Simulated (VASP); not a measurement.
A run of VASP 6.6.1 is set up as follows.

Contents of INCAR:

```
PREC     = Accurate       # precision mode
ENCUT    = 520            # plane-wave cutoff, eV
EDIFF    = 1E-8           # SCF threshold, eV
ISMEAR   = -1             # smearing method
SIGMA    = 0.05           # smearing width, eV
LREAL    = False          # projectors in reciprocal space
LASPH    = True           # aspherical terms in the spheres
NELM     = 60             # most SCF steps
ALGO     = Normal         # electronic algorithm
ISIF     = 2              # what is computed and relaxed
LWAVE    = False          # write WAVECAR
LCHARG   = False          # write CHGCAR
GGA      = PE             # functional
LEFG     = True         
NBANDS   = 14             # bands
```

Contents of KPOINTS:

```
Automatic mesh
0
Gamma
  14 14 14
```

The input POSCAR:

```
Br
1.0
    0.0000000000      3.5007489382      3.5007489382
    3.5007489382      0.0000000000      3.5007489382
    3.5007489382      3.5007489382      0.0000000000
Br
2
Direct
    0.0000000000      0.0000000000      0.0000000000
    0.2500000000      0.2500000000      0.2500000000
```

Potentials or basis: VASP PAW PBE potentials, release 64 (Br).

Run with:

```sh
$ cat potpaw_PBE.64/Br/POTCAR > POTCAR
$ mpirun -np 1 vasp_std > vasp.out
```

Q: Estimate the pressure.

A: 0.0 GPa.

Q: Predict the band gap on the k mesh.

A: Zero (bands 7 and 8 overlap by 1.20 eV).

The VASP run behind this (2 atoms in its input) took 73 s (wall time) on one MPI rank of Intel Xeon Platinum 8559C (Emerald Rapids). The host was shared, so the time is rough.
